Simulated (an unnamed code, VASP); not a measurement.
# One calculation of Ga2O3, two programs

The input INCAR:

```
PREC = Accurate
ENCUT = 520
EDIFF = 1E-6
ISMEAR = 0
SIGMA = 0.05
LREAL = F
LASPH = T
NELM = 60
ALGO = Normal
ISIF = 2
LWAVE = F
LCHARG = F
GGA = PE
NBANDS = 55
```

KPOINTS

```
Automatic mesh
0
Gamma
  6 6 6
```

Contents of POSCAR:

```
Ga2O3
1.0
    2.7078175803      1.5193975907      4.5061646737
   -2.4505552934      1.5390690513      4.3565809396
    0.1456671281     -3.1461075131      4.4595496745
Ga O
4 6
Direct
    0.3379933497      0.3895473096      0.3880097456
    0.1566071855      0.1000470771      0.1911339525
    0.6182525999      0.6823221240      0.6672040550
    0.9118682765      0.8527989876      0.8107104343
    0.5117522379      0.9795611676      0.2042382351
    0.2433086888      0.5255898689      0.9649421787
    0.9918594014      0.2259493546      0.5179793535
    0.4258767677      0.0570194628      0.7341667285
    0.7626959962      0.4084752096      0.0672583046
    0.0397854965      0.7786894382      0.4543570122
```

Input for the unnamed code:

```yaml
crystal:
  lattice:
    - [2.7078175803, 1.5193975907, 4.5061646737]
    - [-2.4505552934, 1.5390690513, 4.3565809396]
    - [0.1456671281, -3.1461075131, 4.4595496745]
  atoms:
    - { symbol: Ga, position: [0.3379933497, 0.3895473096, 0.3880097456] }
    - { symbol: Ga, position: [0.1566071855, 0.1000470771, 0.1911339525] }
    - { symbol: Ga, position: [0.6182525999, 0.682322124, 0.667204055] }
    - { symbol: Ga, position: [0.9118682765, 0.8527989876, 0.8107104343] }
    - { symbol: O, position: [0.5117522379, 0.9795611676, 0.2042382351] }
    - { symbol: O, position: [0.2433086888, 0.5255898689, 0.9649421787] }
    - { symbol: O, position: [0.9918594014, 0.2259493546, 0.5179793535] }
    - { symbol: O, position: [0.4258767677, 0.0570194628, 0.7341667285] }
    - { symbol: O, position: [0.7626959962, 0.4084752096, 0.0672583046] }
    - { symbol: O, position: [0.0397854965, 0.7786894382, 0.4543570122] }
basis:
  ecutwfc: 420
kpoints:
  mp_grid: { grid: [6, 6, 6] }
hamiltonian:
  xc: pbe
scf:
  occupations: { method: gaussian, width: 0.05 }
output:
  forces: true
  stress: true
  eigenvalues: true
```

Change from the starting cell: all atoms moved at random (sigma 0.15 Å a component), cell strained at random (sigma 0.05).

Alike in both runs: task single point; functional PBE; k mesh 6 × 6 × 6; occupations gaussian, width 0.05 eV; no spin polarisation.

|  | VASP | unnamed code |
| --- | --- | --- |
| version | VASP 6.6.1 | unnamed code |
| potentials or method | VASP PAW PBE potentials, release 64 (Ga_d, O) | scalar-relativistic, plane waves, PAW |
| plane-wave cutoff (eV) | 520 | 420 |
| valence electrons in the cell | 88 | 88 |

|  | VASP | unnamed code | unnamed code less VASP |
| --- | --- | --- | --- |
| gap on the k mesh at the Fermi level (eV) | 0.76 | 0.77 | +0.013 |
| least direct gap on the mesh (eV) | 0.76 | 0.77 | +0.013 |
| pressure (GPa) | 6.6 | 6.1 | -0.52 |
| traceless stress, the component that is largest in VASP (GPa) | 10.39 | 10.51 | +0.121 |
| rms of the force components (eV/Å) | 2.555 | 2.547 | -0.0078 |

Atom by atom the forces differ by 0.024 eV/Å (rms over components). With one functional, cell and mesh, what is left measures potentials, basis and numerics.

Run times:

|  | unnamed code | VASP |
| --- | --- | --- |
| wall time | 65 s | not given |
| run on | 2 threads | 1 core |
| processor | Intel Xeon at 2.5 GHz (Skylake/Cascade Lake) | Intel Xeon 8259CL |
| launch command | `dft run input.yaml --threads 2 --pin off --max-ram 5120MiB --backend cpu --events-out ev --progress --plain --runs-dir out` | `mpirun -np 1 vasp_std > vasp.out` |

Each run was timed once on a host shared with other jobs, which can slow it. A time includes anything else that the run computed. The unnamed code was a development build. These times show the scale of the cost.
